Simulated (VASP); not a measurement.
# SnO (P4/nmm) in VASP: further runs, part 3 of 3

VASP 6.6.1. The steps go on from the part before.

**6. Single point, PBE**

This run uses another cell than the first one, of 18.95 Å³/atom.

Contents of INCAR:

```
SYSTEM = SnO
ALGO     = Normal         ! electronic algorithm
EDIFF    = 1E-6           ! SCF threshold, eV
ENCUT    = 1340           ! plane-wave cutoff, eV
GGA      = PE             ! functional
GGA_COMPAT= .False.      
ISIF     = 2              ! what is computed and relaxed
ISMEAR   = -1             ! smearing method
LASPH    = .True.         ! aspherical terms in the spheres
LCHARG   = .False.        ! write CHGCAR
LREAL    = .False.        ! projectors in reciprocal space
LWAVE    = .False.        ! write WAVECAR
NBANDS   = 28             ! bands
NELM     = 120            ! most SCF steps
PREC     = Accurate       ! precision mode
SIGMA    = 0.05           ! smearing width, eV
```

Contents of KPOINTS:

```
k-points
0
Gamma
  7 7 6
  0 0 0
```

Contents of POSCAR:

```
SnO
1.0
    3.8682795720      0.0000000000      0.0000000000
    0.0000000000      3.8682795720      0.0000000000
    0.0000000000      0.0000000000      5.0665285968
Sn O
2 2
Direct
    0.5000000000      0.0000000000      0.7712320513
    0.0000000000      0.5000000000      0.2287679487
    0.0000000000      0.0000000000      0.0000000000
    0.5000000000      0.5000000000      0.0000000000
```

Potentials or basis: VASP PAW PBE potentials, release 64 (Sn_d, O_h).

Run with:

```
$ cat potpaw_PBE.64/Sn_d/POTCAR potpaw_PBE.64/O_h/POTCAR > POTCAR
$ mpirun -np 1 vasp_std > vasp.out
```

OUTCAR:

```text
SYSTEM = SnO
   EDIFF = 1E-6
   ENCUT = 1340
   GGA = PE
   ISIF = 2
   ISMEAR = -1
   LASPH = .True.
   LREAL = .False.
   NELM = 120
   PREC = Accurate

 ion  position               nearest neighbor table
   1  0.500  0.000  0.771-   3 2.25   4 2.25   4 2.25   3 2.25   2 3.59   2 3.59   2 3.59   2 3.59

   2  0.000  0.500  0.229-   3 2.25   4 2.25   3 2.25   4 2.25   1 3.59   1 3.59   1 3.59   1 3.59

   3  0.000  0.000  0.000-   1 2.25   2 2.25   2 2.25   1 2.25
   4  0.500  0.500  0.000-   1 2.25   2 2.25   1 2.25   2 2.25

  LATTYP: Found a simple tetragonal cell.
 ALAT       =     3.8682795720
 C/A-ratio  =     1.3097627776

  Lattice vectors:

 A1 = (   3.8682795720,   0.0000000000,   0.0000000000)
 A2 = (   0.0000000000,   3.8682795720,   0.0000000000)
 A3 = (   0.0000000000,   0.0000000000,   5.0665285968)

Analysis of symmetry for initial positions (statically):
=====================================================================
 Subroutine PRICEL returns:
 Original cell was already a primitive cell.

 Routine SETGRP: Setting up the symmetry group for a
 simple tetragonal supercell.

 Subroutine GETGRP returns: Found 16 space group operations
 (whereof  8 operations were pure point group operations)
 out of a pool of 16 trial point group operations.

The static configuration has the point symmetry D_2d.
 The point group associated with its full space group is D_4h.

Analysis of symmetry for dynamics (positions and initial velocities):
=====================================================================
 Subroutine PRICEL returns:
 Original cell was already a primitive cell.

 Routine SETGRP: Setting up the symmetry group for a
 simple tetragonal supercell.

 Subroutine GETGRP returns: Found 16 space group operations
 (whereof  8 operations were pure point group operations)
 out of a pool of 16 trial point group operations.

[... 122 lines left out ...]
   IALGO  =     38    algorithm
   IMIX   =      4    mixing-type and parameters
     AMIX     =   0.40;   BMIX     =  1.00
     AMIX_MAG =   1.60;   BMIX_MAG =  1.00
  volume/ion in A,a.u.               =      18.95       127.90
  Fermi-wavevector in a.u.,A,eV,Ry     =   1.322857  2.499836 23.809509  1.749950
  Thomas-Fermi vector in A             =   2.452507
   LORBIT       =      0    0 simple, 1 ext, 2 COOP (PROOUT), +10 PAW based schemes
   GGA     = PE    functional components
   LHFCALC =     F    Hartree Fock is set to
   AEXX    =    0.0000 exact exchange contribution
   IVDW    =     0    specifies the selected vdW correction
   LEPSILON=     F    determine dielectric tensor
   LRPA    =     F    only Hartree local field effects (RPA)
 non-spin polarized calculation
  energy-cutoff  :     1340.00
  volume of cell :       75.81
 maximum number of plane-waves:      8486
 NGX is ok and might be reduce to    48

 number of electron      40.0000002 magnetization

 Free energy of the ion-electron system (eV)
  ---------------------------------------------------
  ext. energy  EPLUGINS =         0.00000000
  ---------------------------------------------------
  free energy    TOTEN  =       -22.74101503 eV

  energy without entropy =      -22.74099798  energy(sigma->0) =      -22.74100651

 E-fermi :   6.6963     XC(G=0):  -9.8241

 val. band max:        6.3347935123   @ k =   0.0000   0.0000   0.0000
 cond. band min:       7.0581751543   @ k =   0.4286   0.4286   0.0000
 fundamental gap:      0.7233816420
 Fermi energy:         6.6962619869

 k-point     1 :       0.0000    0.0000    0.0000
  band No.  band energies     occupation
      1     -15.4048      2.00000
      2     -15.0411      2.00000
      3     -15.0362      2.00000
      4     -15.0362      2.00000
      5     -15.0068      2.00000
      6     -14.9922      2.00000
[... 733 lines left out ...]
     27      15.2143      0.00000
     28      16.0761      0.00000

 [... further k-points ...]

------------------------ aborting loop because EDIFF is reached ----------------------------------------

  FORCE on cell =-STRESS in cart. coord.  units (eV):
  Direction    XX          YY          ZZ          XY          YZ          ZX
  --------------------------------------------------------------------------------------
  -------------------------------------------------------------------------------------
  Total        0.0524473      0.0524473      0.1029993      0.0000000      0.0000000      0.0000000
  in kB        1.1083772      1.1083772      2.1767010      0.0000000      0.0000000      0.0000000
  external PRESSURE =       1.4644851 kB  Pullay stress =       0.0000000 kB

 VOLUME and BASIS-vectors are now :
 -----------------------------------------------------------------------------
  energy-cutoff  :     1340.00
  volume of cell :       75.81
      direct lattice vectors                 reciprocal lattice vectors
     3.868279572  0.000000000  0.000000000     0.258512856  0.000000000  0.000000000
     0.000000000  3.868279572  0.000000000     0.000000000  0.258512856  0.000000000
     0.000000000  0.000000000  5.066528597     0.000000000  0.000000000  0.197373800

 POSITION                                       TOTAL-FORCE (eV/Angst)
 -----------------------------------------------------------------------------------
      1.93414      0.00000      3.90747         0.000000      0.000000     -0.068884
      0.00000      1.93414      1.15906         0.000000      0.000000      0.068884
      0.00000      0.00000      0.00000        -0.000000      0.000000     -0.000000
      1.93414      1.93414      0.00000         0.000000      0.000000     -0.000000
 -----------------------------------------------------------------------------------
    total drift:                                0.000000      0.000000      0.000000

  FREE ENERGIE OF THE ION-ELECTRON SYSTEM (eV)
  ---------------------------------------------------
  free  energy   TOTEN  =       -22.7410150338 eV

  energy  without entropy=      -22.7409979794  energy(sigma->0) =      -22.74100651
```

OSZICAR:

```text
N       E                     dE             d eps       ncg     rms          rms(c)
DAV:   1     0.580600090511E+03    0.58060E+03   -0.33659E+04  2280   0.384E+03
DAV:   2     0.101737971574E+03   -0.47886E+03   -0.46198E+03  2240   0.842E+02
DAV:   3    -0.130836843925E+02   -0.11482E+03   -0.11049E+03  2808   0.246E+02
DAV:   4    -0.260822953067E+02   -0.12999E+02   -0.12752E+02  2668   0.777E+01
DAV:   5    -0.265250430049E+02   -0.44275E+00   -0.44191E+00  2448   0.151E+01    0.118E+01
DAV:   6    -0.227540630000E+02    0.37710E+01   -0.16562E+01  3728   0.445E+01    0.502E+00
DAV:   7    -0.227637679821E+02   -0.97050E-02   -0.22828E+00  2584   0.883E+00    0.262E+00
DAV:   8    -0.227493505409E+02    0.14417E-01   -0.36922E-01  2988   0.426E+00    0.861E-01
DAV:   9    -0.227396704690E+02    0.96801E-02   -0.55847E-02  3660   0.228E+00    0.282E-01
DAV:  10    -0.227413812493E+02   -0.17108E-02   -0.83319E-03  2884   0.806E-01    0.157E-01
DAV:  11    -0.227409775660E+02    0.40368E-03   -0.23931E-03  3580   0.436E-01    0.234E-02
DAV:  12    -0.227410249424E+02   -0.47376E-04   -0.32631E-04  2300   0.109E-01    0.381E-02
DAV:  13    -0.227410166063E+02    0.83361E-05   -0.23571E-05  2820   0.365E-02    0.122E-02
DAV:  14    -0.227410149381E+02    0.16683E-05   -0.96070E-06  2612   0.224E-02    0.204E-03
DAV:  15    -0.227410150338E+02   -0.95724E-07   -0.62285E-07  1308   0.563E-03
   1 F= -.22741015E+02 E0= -.22741007E+02  d E =-.170544E-04
```

Run time: 4.6 min. Hardware: 1 thread of AMD EPYC 7R43 (Zen 3), shared host; peak memory 0.49 GiB.

Results:

| Quantity | Value |
| --- | --- |
| Free energy | -22.7410 eV |
| Pressure | 0.1 GPa |
| Largest force | 0.069 eV/Å |
| Band gap on the k mesh | 0.72 eV (least direct gap 1.91 eV) |

Forces on the atoms (eV/Å):
```
Sn   0.000  0.000 -0.069
Sn   0.000  0.000  0.069
O    0.000  0.000  0.000
O    0.000  0.000  0.000
```

Caveat: semilocal functionals underestimate gaps, and a narrow one can read as zero; spin-orbit coupling is left out, which moves the levels of the heavy elements.

**7. Overview**

```tsv
task	level	potentials or basis	cell	cutoff (eV)	gap on the mesh (eV)	pressure (GPa)	relaxed volume (Å³/atom)	largest force (eV/Å)
single point	BLYP+D4	VASP PAW PBE potentials, release 64 (Sn_d, O)	a = 3.878, b = 3.878, c = 4.850 Å, 4 atoms, atomic positions A	520	0.65	0.2	-	0.09
relaxation of cell and atoms	BLYP+D3(BJ)	VASP PAW PBE potentials, release 64 (Sn_d, O)	relaxed from a = 3.814, b = 3.814, c = 4.887 Å, 4 atoms, atomic positions B	600	0.55	0.0	17.97	-
relaxation of cell and atoms	BLYP+D4	VASP PAW PBE potentials, release 64 (Sn_d, O)	relaxed from a = 3.814, b = 3.814, c = 4.887 Å, 4 atoms, atomic positions B	600	0.61	0.0	18.19	-
single point	BLYP	VASP PAW PBE potentials, release 64 (Sn_d, O_h)	a = 3.864, b = 3.864, c = 4.951 Å, 4 atoms, atomic positions B	1340	0.70	4.3	-	0.10
single point	PBE	VASP PAW PBE potentials, release 64 (Sn_d, O_h)	a = 3.868, b = 3.868, c = 5.067 Å, 4 atoms, atomic positions C	1340	0.72	0.1	-	0.07
```

Alike in all rows: no spin polarisation; k mesh 7 × 7 × 6; smearing fermi-dirac 0.05 eV.

Caveats: semilocal functionals underestimate gaps, and a narrow one can read as zero; spin-orbit coupling is left out, which moves the levels of the heavy elements; the PAW data sets were made with another functional, which shifts forces and pressure a little (at least some runs); the cell stands under pressure (at least some runs).

Total energies depend on the potentials used, so only differences within one code and one set of settings carry meaning.
